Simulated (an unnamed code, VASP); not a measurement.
## Zr2SbH: VASP beside the unnamed code

```xyz
4
Lattice="3.9993 0.0000 0.0000 -1.9996 3.4635 0.0000 0.0000 0.0000 6.1989" Properties=species:S:1:pos:R:3 pbc="T T T"
Zr    0.0000    0.0000    4.6492
Zr    0.0000    0.0000    1.5497
Sb    1.9996    1.1545    3.0994
H     0.0000    2.3090    0.0000
```

Alike in both runs: task relaxation of cell and atoms; functional PBE; k mesh 6 × 6 × 4; occupations gaussian, width 0.1 eV; no spin polarisation.

```csv
,VASP,unnamed code
version,VASP 6.6.1,unnamed code
potentials or method,"VASP PAW PBE potentials, release 64 (Zr_sv, Sb, H)","scalar-relativistic, plane waves, PAW"
plane-wave cutoff (eV),600,420
valence electrons in the cell,30,40
```

```csv
,VASP,unnamed code,unnamed code less VASP
"gap on the k mesh at the Fermi level, each at its own relaxed structure (eV)",none,none,-
relaxed volume (Å³/atom),17.74,17.71,-0.033
relaxed length of the cell vector where the two differ most in proportion (Å),7.720,7.707,-0.0128
```

A gap of «none» marks a metal or a gap that the smearing closes. VASP's potentials hold 30 valence electrons a cell and the unnamed code's 40, so a difference there can come from the potentials and not from the codes.

Spin-orbit coupling is off throughout. Noted on VASP's run: the volume moved by over 15 %.

Cost of the runs:

- unnamed code: 52 s of wall time on 1 thread of an Arm Neoverse V2, started by `dft run input.yaml --threads 1 --pin off --max-ram 2048MiB --backend cpu --events-out ev --progress --plain --runs-dir out`.

Each time is that of a single run on a shared host, so it is rough. The unnamed code's time covers its whole relaxation, of 13 steps. The unnamed code was a development build. These times show the scale of the cost.
